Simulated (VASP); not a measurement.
A run of VASP 6.6.1 is set up as follows.

The input POSCAR:

```
BAs
1.0
    0.0000000000      2.3820000000      2.3820000000
    2.3820000000      0.0000000000      2.3820000000
    2.3820000000      2.3820000000      0.0000000000
B As
1 1
Direct
    0.0000000000      0.0000000000      0.0000000000
    0.2500000000      0.2500000000      0.2500000000
```

File INCAR.step1:

```
SYSTEM = BAs
  PREC = Accurate
  ENCUT = 550
  ISMEAR = 0
  SIGMA = 0.02
  LREAL = .False.
  LASPH = .True.
  NELM = 120
  NBANDS = 11
  GGA = PE
  ALGO = Normal
  EDIFF = 1E-5
  LWAVE = .True.
  LCHARG = .False.
  GGA_COMPAT = .False.
```

The input INCAR.step2:

```
SYSTEM = BAs
  PREC = Accurate
  ENCUT = 550
  EDIFF = 1E-6
  ISMEAR = 0
  SIGMA = 0.02
  LREAL = .False.
  LASPH = .True.
  NELM = 120
  ALGO = Normal
  ISIF = 2
  LWAVE = .False.
  LCHARG = .True.
  METAGGA = R2SCAN
  LMIXTAU = .True.
  IVDW = 12
  VDW_S6 = 1.0
  VDW_S8 = 0.78981345
  VDW_A1 = 0.49484001
  VDW_A2 = 5.73083694
  LELF = .True.
  LVHAR = .True.
  NBANDS = 11
  ISTART = 1
  GGA_COMPAT = .False.
```

File KPOINTS:

```
regular mesh
0
Gamma
  10 10 10
  0 0 0
```

Potentials or basis: VASP PAW PBE potentials, release 64 (B, As).

The run is started by

```sh
$ cat potpaw_PBE.64/B/POTCAR potpaw_PBE.64/As/POTCAR > POTCAR
$ cp INCAR.step1 INCAR
$ mpirun -np 1 vasp_std > vasp.out
$ cp INCAR.step2 INCAR
$ mpirun -np 1 vasp_std > vasp.out
```

Q: What does it give for the band gap on the k mesh?

A: 1.36 eV (least direct gap 3.45 eV).

Q: What does it give for the dispersion energy per atom?

A: -0.155 eV.

Q: Predict the pressure.

A: 0.2 GPa.

Caveat: the PAW data sets were made with another functional, which shifts forces and pressure a little. A k mesh can miss the band edges.

Cost: the r2SCAN+D3(BJ) single point behind this (2 atoms in its input) took 85 s (wall time) on one MPI rank of Intel Xeon 8481C. The host was shared with other jobs.
